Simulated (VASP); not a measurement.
Pt:

```
CELL_PARAMETERS angstrom
0.00000 1.96090 1.96090
1.96090 0.00000 1.96090
1.96090 1.96090 0.00000
ATOMIC_POSITIONS crystal
Pt 0.00000 0.00000 0.00000
```

```yaml
Program: VASP 6.6.1
Task: relaxation of volume and atoms at fixed shape
Functional: r2SCAN
Potentials_or_basis: VASP PAW PBE potentials, release 64 (Pt)
Cutoff: 600 eV
k_mesh: 10 × 10 × 10
Occupations: fermi-dirac, width 0.05 eV
Spin: no spin polarisation
```

At the start: pressure 5.0 GPa; volume 15.08 Å³/atom.

Problem. Where does the relaxation end?

Solution. Over 3 steps the energy falls by 4.0 meV/atom and the volume is 15.35 Å³/atom (+1.8 %); space group Fm-3m (No. 225, to 0.1 Å) before and after.

The path:
```tsv
step	energy change (eV)	largest force (eV/Å)	pressure (GPa)	volume (Å³)
1	0.0000	0.0000	4.97	15.08
2	0.0263	0.0000	-11.70	16.12
3	-0.0040	0.0000	-0.07	15.35
```

Final structure:
```
Pt
1.0
     0.00000    1.97243    1.97243
     1.97243    0.00000    1.97243
     1.97243    1.97243    0.00000
Pt
1
Cartesian
  0.0000 0.0000 0.0000
```

Caveat: the PAW data sets were made with another functional, which shifts forces and pressure a little.

Run time: the r2SCAN cell relaxation behind this took 70 s of wall time on one MPI rank of Intel Xeon Platinum 8259CL (Skylake/Cascade Lake). Command: `mpirun -np 1 vasp_std > vasp.out`. The host was shared with other jobs.
